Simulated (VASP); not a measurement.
# Co (P6_3/mmc) in VASP: a series of runs

Co is run at these levels: PBE, RPBE+D3(BJ), LDA, PBEsol; tasks: single point, relaxation of cell and atoms.

All numbers are computed with VASP 6.6.1; they aren't measurements. Logs are shortened: lines on timing, memory, paths and dates and some standing lists are left out, and cuts for length are marked.

## Step 1: The cell of the first run

It takes space group P6_3/mmc (No. 194, hexagonal). Conventional cell: a = 2.472 Å, b = 2.472 Å, c = 4.021 Å, α = 90.00°, β = 90.00°, γ = 120.00°. Within 3.3 Å of Co (site symmetry -6m2) lie 12 Co at 2.47 Å.

## Step 2: Single point, PBE, collinear spin, ferromagnetic start

Contents of INCAR:

```
SYSTEM = Co
PREC = Accurate
ENCUT = 520
EDIFF = 1E-6
ISMEAR = 0
SIGMA = 0.017
LREAL = .False.
LASPH = .True.
NELM = 150
ALGO = Normal
ISIF = 2
LWAVE = .False.
LCHARG = .False.
ISPIN = 2
MAGMOM = 2 2
LORBIT = 11
LMAXMIX = 4
GGA = PE
NBANDS = 20
```

Contents of KPOINTS:

```
Automatic mesh
0
Gamma
  12 12 7
  0 0 0
```

Contents of POSCAR:

```
Co
1.0
    2.4719999032      0.0000000000      0.0000000000
   -1.2359999516      2.1408147143      0.0000000000
    0.0000000000      0.0000000000      4.0211440800
Co
2
Direct
    0.6666666667      0.3333333333      0.7500000000
    0.3333333333      0.6666666667      0.2500000000
```

Potentials or basis: VASP PAW PBE potentials, release 64 (Co).

The run is started by

```sh
$ cat potpaw_PBE.64/Co/POTCAR > POTCAR
$ mpirun -np 1 vasp_std > vasp.out
```

OUTCAR:

```text
SYSTEM = Co
   PREC = Accurate
   ENCUT = 520
   EDIFF = 1E-6
   ISMEAR = 0
   LREAL = .False.
   LASPH = .True.
   NELM = 150
   ISIF = 2
   ISPIN = 2
   LORBIT = 11
   GGA = PE

 ion  position               nearest neighbor table
   1  0.667  0.333  0.750-   2 2.47   2 2.47   2 2.47   2 2.47   2 2.47   2 2.47
   2  0.333  0.667  0.250-   1 2.47   1 2.47   1 2.47   1 2.47   1 2.47   1 2.47

  LATTYP: Found a hexagonal cell.
 ALAT       =     2.4719999032
 C/A-ratio  =     1.6266764715

  Lattice vectors:

 A1 = (   2.4719999032,   0.0000000000,   0.0000000000)
 A2 = (  -1.2359999516,   2.1408147143,   0.0000000000)
 A3 = (   0.0000000000,   0.0000000000,   4.0211440800)

Analysis of symmetry for initial positions (statically):
=====================================================================
 Subroutine PRICEL returns:
 Original cell was already a primitive cell.

 Routine SETGRP: Setting up the symmetry group for a
 hexagonal supercell.

 Subroutine GETGRP returns: Found 24 space group operations
 (whereof 12 operations were pure point group operations)
 out of a pool of 24 trial point group operations.

The static configuration has the point symmetry D_3d.
 The point group associated with its full space group is D_6h.

Analysis of symmetry for dynamics (positions and initial velocities):
=====================================================================
 Subroutine PRICEL returns:
 Original cell was already a primitive cell.

 Routine SETGRP: Setting up the symmetry group for a
 hexagonal supercell.

 Subroutine GETGRP returns: Found 24 space group operations
 (whereof 12 operations were pure point group operations)
 out of a pool of 24 trial point group operations.

The dynamic configuration has the point symmetry D_3d.
 The point group associated with its full space group is D_6h.

Analysis of structural, dynamic, and magnetic symmetry:
=====================================================================
 Subroutine PRICEL returns:
 Original cell was already a primitive cell.

 Routine SETGRP: Setting up the symmetry group for a
 hexagonal supercell.

 Subroutine GETGRP returns: Found 24 space group operations
 (whereof 12 operations were pure point group operations)
 out of a pool of 24 trial point group operations.

The overall configuration has the point symmetry D_3d.
 The point group associated with its full space group is D_6h.

 Subroutine INISYM returns: Found 24 space group operations
 (whereof 12 operations are pure point group operations),
 and found     1 'primitive' translations

[... 115 lines left out ...]
  volume/ion in A,a.u.               =      10.64        71.80
  Fermi-wavevector in a.u.,A,eV,Ry     =   1.548246  2.925761 32.614055  2.397065
  Thomas-Fermi vector in A             =   2.653224
   LORBIT       =     11    0 simple, 1 ext, 2 COOP (PROOUT), +10 PAW based schemes
   GGA     = PE    functional components
   LHFCALC =     F    Hartree Fock is set to
   AEXX    =    0.0000 exact exchange contribution
   IVDW    =     0    specifies the selected vdW correction
   LEPSILON=     F    determine dielectric tensor
   LRPA    =     F    only Hartree local field effects (RPA)
 spin polarized calculation
 Gauss-broadening in eV      SIGMA  =   0.02
  energy-cutoff  :      520.00
  volume of cell :       21.28
 maximum number of plane-waves:       585
   NGX =  9   NGY =  9   NGZ = 15

 number of electron      17.9999990 magnetization       3.2106480

 Free energy of the ion-electron system (eV)
  ---------------------------------------------------
  ext. energy  EPLUGINS =         0.00000000
  ---------------------------------------------------
  free energy    TOTEN  =       -14.06084956 eV

  energy without entropy =      -14.06056266  energy(sigma->0) =      -14.06070611

 E-fermi :  10.5195     XC(G=0): -13.5189

 val. band max:       10.5092366409   @ k =   0.0000   0.0000   0.1429
 cond. band min:      10.5259056036   @ k =   0.3333   0.2500   0.4286
 fundamental gap:      0.0166689627
 Fermi energy:        10.5195301724

 spin component 1

 k-point     1 :       0.0000    0.0000    0.0000
  band No.  band energies     occupation
      1       1.5096      1.00000
      2       5.3039      1.00000
      3       7.8622      1.00000
      4       7.9168      1.00000
      5       7.9168      1.00000
      6       8.2317      1.00000
[... 541 lines left out ...]
     19      34.0054      0.00000
     20      35.6387      0.00000

 [... further k-points ...]

 spin component 2

 k-point     1 :       0.0000    0.0000    0.0000
  band No.  band energies     occupation
      1       1.5123      1.00000
      2       6.2464      1.00000
      3       9.4886      1.00000
      4       9.5529      1.00000
      5       9.5529      1.00000
      6       9.9212      1.00000
[... 541 lines left out ...]
     19      34.3307      0.00000
     20      35.9769      0.00000

 [... further k-points ...]

------------------------ aborting loop because EDIFF is reached ----------------------------------------

  FORCE on cell =-STRESS in cart. coord.  units (eV):
  Direction    XX          YY          ZZ          XY          YZ          ZX
  --------------------------------------------------------------------------------------
  -------------------------------------------------------------------------------------
  Total        0.6695099      0.6695099      0.2295784      0.0000000     -0.0000000      0.0000000
  in kB       50.4069478     50.4069478     17.2848052      0.0000000     -0.0000000      0.0000000
  external PRESSURE =      39.3662336 kB  Pullay stress =       0.0000000 kB

 VOLUME and BASIS-vectors are now :
 -----------------------------------------------------------------------------
  energy-cutoff  :      520.00
  volume of cell :       21.28
      direct lattice vectors                 reciprocal lattice vectors
     2.471999903  0.000000000  0.000000000     0.404530760  0.233555943  0.000000000
    -1.235999952  2.140814714  0.000000000     0.000000000  0.467111887  0.000000000
     0.000000000  0.000000000  4.021144080     0.000000000  0.000000000  0.248685444

 POSITION                                       TOTAL-FORCE (eV/Angst)
 -----------------------------------------------------------------------------------
      1.23600      0.71360      3.01586         0.000000     -0.000000      0.000000
     -0.00000      1.42721      1.00529        -0.000000      0.000000      0.000000
 -----------------------------------------------------------------------------------
    total drift:                                0.000000     -0.000000     -0.000000

  FREE ENERGIE OF THE ION-ELECTRON SYSTEM (eV)
  ---------------------------------------------------
  free  energy   TOTEN  =       -14.0608495607 eV

  energy  without entropy=      -14.0605626569  energy(sigma->0) =      -14.06070611

 total charge

# of ion       s       p       d       tot
------------------------------------------
    1        0.497   0.538   7.276   8.312
    2        0.497   0.538   7.276   8.312
--------------------------------------------------
tot          0.994   1.077  14.552  16.623

 magnetization (x)

# of ion       s       p       d       tot
------------------------------------------
    1       -0.015  -0.053   1.689   1.621
    2       -0.015  -0.053   1.689   1.621
--------------------------------------------------
tot         -0.029  -0.106   3.378   3.242
```

stdout:

```text
POSCAR found type information on POSCAR Co
 POSCAR found :  1 types and       2 ions
 scaLAPACK will be used
 LDA part: xc-table for (Slater+PW92), standard interpolation
 POSCAR, INCAR and KPOINTS ok, starting setup
 FFT: planning ... GRIDC
 FFT: planning ... GRID_SOFT
 FFT: planning ... GRID
 WAVECAR not read
 entering main loop
```

It took 23 s on 1 thread of Intel Xeon 6975P-C (Granite Rapids), shared host; peak memory 0.16 GiB.

What came out:

```
Free energy                                           : -14.0608 eV
Pressure                                              : 3.9 GPa
Net moment                                            : 3.21 μB per cell
Site moments                                          : Co +1.62 μB
Valence electrons inside the program's atomic spheres : Co 8.31
```

Levels at points of the mesh, in eV from the Fermi level:
Spin up:
| k point | band 7 | band 8 | band 9 | band 10 | band 11 | band 12 | band 13 | band 14 | band 15 | band 16 |
| --- | --- | --- | --- | --- | --- | --- | --- | --- | --- | --- |
| (0.00, 0.00, 0.00) | -2.29 | -1.90 | -1.90 | -0.79 | -0.79 | -0.14 | 6.45 | 22.23 | 25.04 | 25.04 |
| (0.50, 0.00, 0.00) | -2.20 | -0.64 | -0.57 | -0.49 | 1.38 | 3.45 | 9.82 | 10.49 | 12.90 | 14.19 |
Spin down:
| k point | band 4 | band 5 | band 6 | band 7 | band 8 | band 9 | band 10 | band 11 |
| --- | --- | --- | --- | --- | --- | --- | --- | --- |
| (0.00, 0.00, 0.00) | -0.97 | -0.97 | -0.60 | -0.60 | -0.19 | -0.14 | -0.14 | 1.08 |
| (0.50, 0.00, 0.00) | -1.84 | -1.11 | -1.07 | -0.64 | 1.24 | 1.34 | 1.40 | 2.62 |

Caveat: the cell stands under pressure.

(Part 1 of 2 ends here.)
